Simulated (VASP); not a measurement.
# SiNi3 (R-3m) in VASP: notebook

The runs below take SiNi3 through single point, with PBEsol.

Everything below comes from runs of VASP 6.6.1. Logs are shortened: lines on timing, memory, paths and dates and some standing lists are left out, and cuts for length are marked.

## (1) The cell of the first run

Symmetry: R-3m, No. 166, trigonal system. The conventional cell has a = 2.586 Å, b = 2.586 Å, c = 22.986 Å, α = 90.00°, β = 90.00°, γ = 120.00°. Within 3.1 Å of Ni (site symmetry 3m) lie 3 Si at 2.34 Å and 9 Ni at 2.52 to 2.59 Å. Within 3.3 Å of Ni (site symmetry -3m) lie 12 Ni at 2.52 to 2.59 Å. Si (site symmetry -3m) has 6 Ni at 2.34 Å and 6 Si at 2.59 Å within 3.1 Å.

## (2) Single point, PBEsol, collinear spin, ferromagnetic start

The input, INCAR:

```
SYSTEM = SiNi3
PREC = Accurate ; ENCUT = 540
EDIFF = 1E-6 ; ISMEAR = -1
SIGMA = 0.05 ; LREAL = .False.
LASPH = .True. ; NELM = 200
ALGO = Normal ; ISIF = 2
LWAVE = .False. ; LCHARG = .False.
ISPIN = 2 ; MAGMOM = 0.733333 0.733333 0.733333 0
LORBIT = 11 ; NUPDOWN = 2.2
LMAXMIX = 4 ; GGA = PS
NBANDS = 29 ; GGA_COMPAT = .False.
KPAR = 8
```

The input, KPOINTS:

```
Automatic mesh
0
Gamma
  10 10 10
  0 0 0
```

The input, POSCAR:

```
SiNi3
1.0
    1.2928041287      0.7464008117      7.6619893310
   -1.2928041287      0.7464008117      7.6619893310
    0.0000000000     -1.4928016234      7.6619893310
Ni Si
3 1
Direct
    0.2547330000      0.2547330000      0.2547330000
    0.5000000000      0.5000000000      0.5000000000
    0.7452670000      0.7452670000      0.7452670000
    0.0000000000      0.0000000000      0.0000000000
```

Potentials or basis: VASP PAW PBE potentials, release 64 (Ni, Si).

Launch:

```sh
> cat potpaw_PBE.64/Ni/POTCAR potpaw_PBE.64/Si/POTCAR > POTCAR
> mpirun -np 8 vasp_std > vasp.out
```

OUTCAR:

```text
SYSTEM = SiNi3
   PREC = Accurate
   ENCUT = 540
   EDIFF = 1E-6
   ISMEAR = -1
   LREAL = .False.
   LASPH = .True.
   NELM = 200
   ISIF = 2
   ISPIN = 2
   LORBIT = 11
   NUPDOWN = 2.2
   GGA = PS

 ion  position               nearest neighbor table
   1  0.255  0.255  0.255-   4 2.34   4 2.34   4 2.34   2 2.52   2 2.52   2 2.52
   2  0.500  0.500  0.500-   1 2.52   3 2.52   1 2.52   1 2.52   3 2.52   3 2.52
   3  0.745  0.745  0.745-   4 2.34   4 2.34   4 2.34   2 2.52   2 2.52   2 2.52
   4  0.000  0.000  0.000-   3 2.34   1 2.34   3 2.34   3 2.34   1 2.34   1 2.34

  LATTYP: Found a trigonal (rhomboedric) cell.
 ALAT       =     7.8060577243
 COS(alpha) =     0.9451430144

  Lattice vectors:

 A1 = (   1.2928041287,   0.7464008117,   7.6619893310)
 A2 = (  -1.2928041287,   0.7464008117,   7.6619893310)
 A3 = (   0.0000000000,  -1.4928016234,   7.6619893310)

Analysis of symmetry for initial positions (statically):
=====================================================================
 Subroutine PRICEL returns:
 Original cell was already a primitive cell.

 Routine SETGRP: Setting up the symmetry group for a
 trigonal (rhombohedral) supercell.

 Subroutine GETGRP returns: Found 12 space group operations
 (whereof 12 operations were pure point group operations)
 out of a pool of 12 trial point group operations.

The static configuration has the point symmetry D_3d.

Analysis of symmetry for dynamics (positions and initial velocities):
=====================================================================
 Subroutine PRICEL returns:
 Original cell was already a primitive cell.

 Routine SETGRP: Setting up the symmetry group for a
 trigonal (rhombohedral) supercell.

 Subroutine GETGRP returns: Found 12 space group operations
 (whereof 12 operations were pure point group operations)
 out of a pool of 12 trial point group operations.

The dynamic configuration has the point symmetry D_3d.

Analysis of structural, dynamic, and magnetic symmetry:
=====================================================================
 Subroutine PRICEL returns:
 Original cell was already a primitive cell.

 Routine SETGRP: Setting up the symmetry group for a
 trigonal (rhombohedral) supercell.

 Subroutine GETGRP returns: Found 12 space group operations
 (whereof 12 operations were pure point group operations)
 out of a pool of 12 trial point group operations.

The overall configuration has the point symmetry D_3d.

 Subroutine INISYM returns: Found 12 space group operations
 (whereof 12 operations are pure point group operations),
 and found     1 'primitive' translations
[... 126 lines left out ...]
   AEXX    =    0.0000 exact exchange contribution
   IVDW    =     0    specifies the selected vdW correction
   LEPSILON=     F    determine dielectric tensor
   LRPA    =     F    only Hartree local field effects (RPA)
 spin polarized calculation
  energy-cutoff  :      540.00
  volume of cell :       44.36
 maximum number of plane-waves:      1289
   NGX = 29   NGY = 29   NGZ = 29

 number of electron      34.0000003 magnetization       2.2000001

 Free energy of the ion-electron system (eV)
  ---------------------------------------------------
  ext. energy  EPLUGINS =         0.00000000
  ---------------------------------------------------
  free energy    TOTEN  =       -24.67974268 eV

  energy without entropy =      -24.63840650  energy(sigma->0) =      -24.65907459

 E-fermi :   9.9317     XC(G=0): -13.0628

 val. band max:       10.6729177844   @ k =  -0.3000   0.4000   0.1000
 cond. band min:       9.9340751498   @ k =  -0.2000   0.3000   0.1000
 fundamental gap:     -0.7388426346
 Fermi energy:        10.6747282660

 spin component 1

 k-point     1 :       0.0000    0.0000    0.0000
  band No.  band energies     occupation
      1      -3.6039      1.00000
      2       1.9913      1.00000
      3       2.6365      1.00000
      4       5.4434      1.00000
      5       6.9469      1.00000
      6       7.5976      1.00000
[... 757 lines left out ...]
     28      23.3961      0.00000
     29      24.2898      0.00000

 [... further k-points ...]

 spin component 2

 k-point     1 :       0.0000    0.0000    0.0000
  band No.  band energies     occupation
      1      -3.4660      1.00000
      2       2.0836      1.00000
      3       2.7279      1.00000
      4       5.9566      1.00000
      5       7.5374      1.00000
      6       8.2860      1.00000
[... 757 lines left out ...]
     28      23.5879      0.00000
     29      24.4610      0.00000

 [... further k-points ...]

------------------------ aborting loop because EDIFF is reached ----------------------------------------

  FORCE on cell =-STRESS in cart. coord.  units (eV):
  Direction    XX          YY          ZZ          XY          YZ          ZX
  --------------------------------------------------------------------------------------
  -------------------------------------------------------------------------------------
  Total       -0.8781389     -0.8781389     -0.4437013     -0.0000000      0.0000000      0.0000000
  in kB      -31.7158382    -31.7158382    -16.0252066     -0.0000000      0.0000000      0.0000000
  external PRESSURE =     -26.4856277 kB  Pullay stress =       0.0000000 kB

 VOLUME and BASIS-vectors are now :
 -----------------------------------------------------------------------------
  energy-cutoff  :      540.00
  volume of cell :       44.36
      direct lattice vectors                 reciprocal lattice vectors
     1.292804129  0.746400812  7.661989331     0.386756191  0.223293791  0.043504803
    -1.292804129  0.746400812  7.661989331    -0.386756191  0.223293791  0.043504803
     0.000000000 -1.492801623  7.661989331     0.000000000 -0.446587582  0.043504803

 POSITION                                       TOTAL-FORCE (eV/Angst)
 -----------------------------------------------------------------------------------
      0.00000      0.00000      5.85528         0.000000     -0.000000     -0.316155
      0.00000      0.00000     11.49298        -0.000000     -0.000000      0.000000
      0.00000      0.00000     17.13068         0.000000      0.000000      0.316155
      0.00000      0.00000      0.00000         0.000000     -0.000000      0.000000
 -----------------------------------------------------------------------------------
    total drift:                               -0.000000     -0.000000     -0.000000

  FREE ENERGIE OF THE ION-ELECTRON SYSTEM (eV)
  ---------------------------------------------------
  free  energy   TOTEN  =       -24.6797426788 eV

  energy  without entropy=      -24.6384065033  energy(sigma->0) =      -24.65907459

 total charge

# of ion       s       p       d       tot
------------------------------------------
    1        0.494   0.570   8.383   9.447
    2        0.485   0.450   8.257   9.193
    3        0.494   0.570   8.383   9.447
    4        0.747   0.897   0.000   1.644
--------------------------------------------------
tot          2.220   2.488  25.023  29.731

 magnetization (x)

# of ion       s       p       d       tot
------------------------------------------
    1        0.009   0.011   0.568   0.588
    2        0.006   0.001   0.897   0.903
    3        0.009   0.011   0.568   0.588
    4        0.022   0.037   0.000   0.058
--------------------------------------------------
tot          0.045   0.060   2.032   2.138
```

stdout:

```text
POSCAR found type information on POSCAR NiSi
 POSCAR found :  2 types and       4 ions
 scaLAPACK will be used
 -----------------------------------------------------------------------------
|                                                                             |
|           W    W    AA    RRRRR   N    N  II  N    N   GGGG   !!!           |
[... 21 lines left out ...]
|                                                                             |
 -----------------------------------------------------------------------------

 LDA part: xc-table for (Slater+PW92), standard interpolation
 POSCAR, INCAR and KPOINTS ok, starting setup
 FFT: planning ... GRIDC
 FFT: planning ... GRID_SOFT
 FFT: planning ... GRID
 WAVECAR not read
 entering main loop
```

Run time: 9.9 min. Hardware: 8 MPI ranks of Intel Xeon Platinum 8259CL at 2.50GHz (Skylake/Cascade Lake), shared host; peak memory 0.79 GiB.

What came out:

```
Free energy                                           : -24.6797 eV
Pressure                                              : -2.6 GPa
Largest force                                         : 0.316 eV/Å
Net moment                                            : 2.20 μB per cell
Site moments                                          : Ni +0.59, +0.90 (each value once); Si +0.06 μB
Valence electrons inside the program's atomic spheres : Ni 9.45, 9.19 (each value once); Si 1.64
```

Forces in eV/Å, atoms in the order of the input:
```
Ni   0.000  0.000 -0.316
Ni   0.000  0.000  0.000
Ni   0.000  0.000  0.316
Si   0.000  0.000  0.000
```

Caveat: the PAW data sets were made with another functional, which shifts forces and pressure a little; the total moment is fixed, so each spin has its own Fermi level and the state may be an excited one.

(Continued in part 2 of 2.)
